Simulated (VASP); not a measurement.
Input of a VASP 6.6.1 run:

INCAR

```
SYSTEM = BaF2
ALGO = Normal
EDIFF = 1E-6
ENCUT = 600
GGA = PE
GGA_COMPAT = .False.
ISIF = 2
ISMEAR = 0
LASPH = .True.
LCHARG = .False.
LREAL = .False.
LWAVE = .False.
NBANDS = 19
NELM = 120
PREC = Accurate
SIGMA = 0.02
```

The input KPOINTS:

```
k-points
0
Gamma
  6 6 6
  0 0 0
```

POSCAR

```
BaF2
1.0
    0.0000000000      3.1228235371      3.1228235371
    3.1228235371      0.0000000000      3.1228235371
    3.1228235371      3.1228235371      0.0000000000
Ba F
1 2
Direct
    0.0000000000      0.0000000000      0.0000000000
    0.2500000000      0.2500000000      0.2500000000
    0.7500000000      0.7500000000      0.7500000000
```

Potentials or basis: VASP PAW PBE potentials, release 64 (Ba_sv, F).

Launch:

```console
$ cat potpaw_PBE.64/Ba_sv/POTCAR potpaw_PBE.64/F/POTCAR > POTCAR
$ mpirun -np 1 vasp_std > vasp.out
```

(1) Predict the pressure.

(2) Predict the band gap on the k mesh.

Results:

(1) 0.9 GPa.

(2) 6.68 eV (least direct gap 6.74 eV).

Caveat: spin-orbit coupling is left out, which moves the levels of the heavy elements.

Time and hardware: the PBE single point behind this (3 atoms in its input) needed 29 s on one MPI rank of AMD EPYC 7R13 (Zen 3). The host was shared, so the time is rough.
